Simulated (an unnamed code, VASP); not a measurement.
# One calculation of FeSn2F12, two programs

The input INCAR:

```
SYSTEM = FeSn2F12
PREC = Accurate
ENCUT = 520
EDIFF = 1E-6
ISMEAR = 0
SIGMA = 0.01
LREAL = Auto
LASPH = .True.
NELM = 200
ALGO = Normal
ISIF = 2
LWAVE = .False.
LCHARG = .False.
ISPIN = 2
MAGMOM = 0 0 2 0 0 0 0 0 0 0 0 0 0 0 0
LORBIT = 11
LMAXMIX = 4
GGA = PE
NBANDS = 81
GGA_COMPAT = .False.
```

The input KPOINTS:

```
regular mesh
0
Gamma
  3 3 1
  0 0 0
```

The input POSCAR:

```
FeSn2F12
1.0
   -2.0250000000      2.0250000000      3.9650000000
    2.0250000000     -2.0250000000      3.9650000000
    6.0750000000      6.0750000000    -11.8950000000
Sn Fe F
2 1 12
Direct
    0.0000000000      0.0000000000      0.0000000000
    0.0000000000      0.0000000000      0.3333333300
    0.0000000000      0.0000000000      0.6666666700
    0.2370000000      0.2370000000      0.0000000000
    0.2370000000      0.2370000000      0.3333333300
    0.2370000000      0.2370000000      0.6666666700
    0.7630000000      0.7630000000      0.0000000000
    0.7630000000      0.7630000000      0.3333333300
    0.7630000000      0.7630000000      0.6666666700
    0.5000000000      0.0000000000      0.1666666700
    0.5000000000      0.0000000000      0.5000000000
    0.5000000000      0.0000000000      0.8333333300
    0.0000000000      0.5000000000      0.1666666700
    0.0000000000      0.5000000000      0.5000000000
    0.0000000000      0.5000000000      0.8333333300
```

Input for the unnamed code:

```yaml
crystal:
  lattice:
    - [-2.025, 2.025, 3.965]
    - [2.025, -2.025, 3.965]
    - [6.075, 6.075, -11.895]
  atoms:
    - { symbol: Sn, position: [0.0, 0.0, 0.0] }
    - { symbol: Sn, position: [0.0, 0.0, 0.33333333] }
    - { symbol: Fe, position: [0.0, 0.0, 0.66666667], spin: 2.0 }
    - { symbol: F, position: [0.237, 0.237, 0.0] }
    - { symbol: F, position: [0.237, 0.237, 0.33333333] }
    - { symbol: F, position: [0.237, 0.237, 0.66666667] }
    - { symbol: F, position: [0.763, 0.763, 0.0] }
    - { symbol: F, position: [0.763, 0.763, 0.33333333] }
    - { symbol: F, position: [0.763, 0.763, 0.66666667] }
    - { symbol: F, position: [0.5, 0.0, 0.16666667] }
    - { symbol: F, position: [0.5, 0.0, 0.5] }
    - { symbol: F, position: [0.5, 0.0, 0.83333333] }
    - { symbol: F, position: [0.0, 0.5, 0.16666667] }
    - { symbol: F, position: [0.0, 0.5, 0.5] }
    - { symbol: F, position: [0.0, 0.5, 0.83333333] }
magnetization:
  spin_polarized: true
hamiltonian:
  xc: pbe
  pseudopotentials: { kind: paw }
basis:
  ecutwfc: 420
kpoints:
  mp_grid: { grid: [3, 3, 1] }
scf:
  occupations: { method: gaussian, width: 0.01 }
  lower_state_search: "off"
output:
  forces: true
  stress: true
```

Change from the starting cell: moments + scaled by 0.5, plain SCF.

Alike in both runs: task single point; functional PBE; k mesh 3 × 3 × 1; occupations gaussian, width 0.01 eV; collinear spin.

|  | VASP | unnamed code |
| --- | --- | --- |
| version | VASP 6.6.1 | unnamed code |
| potentials or method | VASP PAW PBE potentials, release 64 (Sn_d, Fe_sv, F) | PAW, plane waves, scalar-relativistic |
| plane-wave cutoff (eV) | 520 | 420 |
| valence electrons in the cell | 128 | 128 |

|  | VASP | unnamed code | unnamed code less VASP |
| --- | --- | --- | --- |
| rms of the force components (eV/Å) | 0.798 | 0.772 | -0.0259 |
| net moment per atom (μB) | 0.27 | 0.27 | 0.000 |
| size of the moment on the site where the two differ most (μB) | 3.30 | 3.14 | -0.162 |

Site moments also hang on the region over which each program counts them. Atom by atom the forces differ by 0.067 eV/Å (rms over components).

The k mesh is coarse, so the values compare programs but aren't converged.

Time and hardware:

- unnamed code: 2.7 s of wall time on 4 threads of an AMD EPYC 9R45 (Zen 5), started by `dft run input.yaml --threads 4 --pin off --max-ram 9216MiB --backend cpu --events-out ev --progress --plain --runs-dir out`.

Each time is that of a single run on a host shared with other jobs, which can slow it. A time includes anything else that the run computed. The unnamed code was a development build.
